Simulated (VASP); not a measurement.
Input of a VASP 6.6.1 run:

Contents of INCAR:

```
ALGO = Normal ; DIPOL = 0.5 0.5 0.495
EDIFF = 1E-6 ; ENCUT = 400
GGA = CA ; GGA_COMPAT = F
IDIPOL = 3 ; ISIF = 2
ISMEAR = 1 ; LASPH = T
LCHARG = F ; LDIPOL = T
LREAL = F ; LWAVE = F
NBANDS = 26 ; NELM = 120
NELMDL = -8 ; PREC = Accurate
SIGMA = 0.1
```

The input KPOINTS:

```
k-points
0
Gamma
  4 4 1
```

POSCAR

```
In2As2H
1.0
    4.2680965312      0.0000000000      0.0000000000
    2.1340482656      3.6962800219      0.0000000000
    0.0000000000      0.0000000000     19.3561077810
In As H
2 2 1
Direct
    0.0000000000      0.0000000000      0.3564766263
    0.3333333333      0.3333333333      0.5365172762
    0.3333333333      0.3333333333      0.4014867888
    0.6666666667      0.6666666667      0.5815274387
    1.1381966928      0.7236066144      0.6013545161
```

Potentials or basis: VASP PAW LDA potentials, release 64 (In_d, As, H).

The run is started by

```console
$ cat potpaw_LDA.64/In_d/POTCAR potpaw_LDA.64/As/POTCAR potpaw_LDA.64/H/POTCAR > POTCAR
$ mpirun -np 1 vasp_std > vasp.out
```

(1) What does it give for the band gap on the k mesh?

(2) Predict the largest force.

Answers

(1) zero (an odd number of electrons rules out a gap without spin polarisation).

(2) 1.099 eV/Å.

Caveat: the k points lie up to 0.42 Å⁻¹ apart, too coarse for converged energies and pressures of a metal; spin-orbit coupling is left out, which moves the levels of the heavy elements; an odd number of electrons without spin polarisation forces a metal; a magnetic or distorted state may lie lower.

Run time: the LDA single point behind this (5 atoms in its input) took 88 s (wall time) on one MPI rank of Intel Xeon (Emerald Rapids). The host was shared with other jobs, which can slow a run.
